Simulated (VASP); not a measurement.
Hg2F, 3 atoms in the cell. The cell holds a slab with vacuum, 3 atoms: a = 3.274 Å, b = 3.274 Å, c = 21.682 Å, α = 90.00°, β = 90.00°, γ = 110.05°. 

| Item | Value |
| --- | --- |
| Program | VASP 6.6.1 |
| Task | single point |
| Functional | PBEsol |
| Potentials or basis | VASP PAW PBE potentials, release 64 (Hg, F) |
| Cutoff | 520 eV |
| k mesh | 6 × 6 × 1 |
| Occupations | fermi-dirac, width 0.1 eV |
| Spin | no spin polarisation |
| Dipole correction | yes |
| Further INCAR settings | ALGO = Normal; EDIFF = 1e-06; NBANDS = 22; NELMDL = -8 |

Potentials or basis: VASP PAW PBE potentials, release 64 (Hg, F).

Run with:

```console
$ cat potpaw_PBE.64/Hg/POTCAR potpaw_PBE.64/F/POTCAR > POTCAR
$ mpirun -np 1 vasp_std > vasp.out
```

Hardware: 1 thread of Intel(R) Xeon(R) Processor (Emerald Rapids) (shared host).

Task: Estimate the wall time of this run.

Result: Run time: 68 s on 1 thread of Intel(R) Xeon(R) Processor (Emerald Rapids), on a shared host, peak memory 0.32 GiB. Counts: scf iterations 29, k points 13.
